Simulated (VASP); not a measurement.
TlBr, 2 atoms in the cell. It takes space group I4/mmm (No. 139, tetragonal). Conventional cell: a = 4.763 Å, b = 4.763 Å, c = 6.668 Å, α = 90.00°, β = 90.00°, γ = 90.00°. Within 4.4 Å of Tl (site symmetry 4/mmm) lie 6 Br at 3.33 to 3.37 Å. Within 4.4 Å of Br (site symmetry 4/mmm) lie 6 Tl at 3.33 to 3.37 Å.  This cell differs from its parent crystal: epitaxial xy strain +0.8%.

| Property | Result |
| --- | --- |
| Program | VASP 6.6.1 |
| Task | single point |
| Functional | PBE |
| Potentials or basis | VASP PAW PBE potentials, release 64 (Tl_d, Br) |
| Cutoff | 520 eV |
| k mesh | 6 × 6 × 6 |
| Occupations | fermi-dirac, width 0.02 eV |
| Spin | no spin polarisation |
| Dipole correction | no |
| Further INCAR settings | ALGO = Fast; EDIFF = 1e-06; NBANDS = 17 |

Potentials or basis: VASP PAW PBE potentials, release 64 (Tl_d, Br).

The run is started by

```bash
$ cat potpaw_PBE.64/Tl_d/POTCAR potpaw_PBE.64/Br/POTCAR > POTCAR
$ mpirun -np 1 vasp_std > vasp.out
```

Hardware: 1 thread of AMD EPYC 9R45 96-Core Processor (Zen 5), with other jobs on the host.

Q: Estimate the wall time of this run.

A: It took 25 s on 1 thread of AMD EPYC 9R45 96-Core Processor (Zen 5), with other jobs on the host, peak memory 0.19 GiB. Counts: scf iterations 13, k points 30.
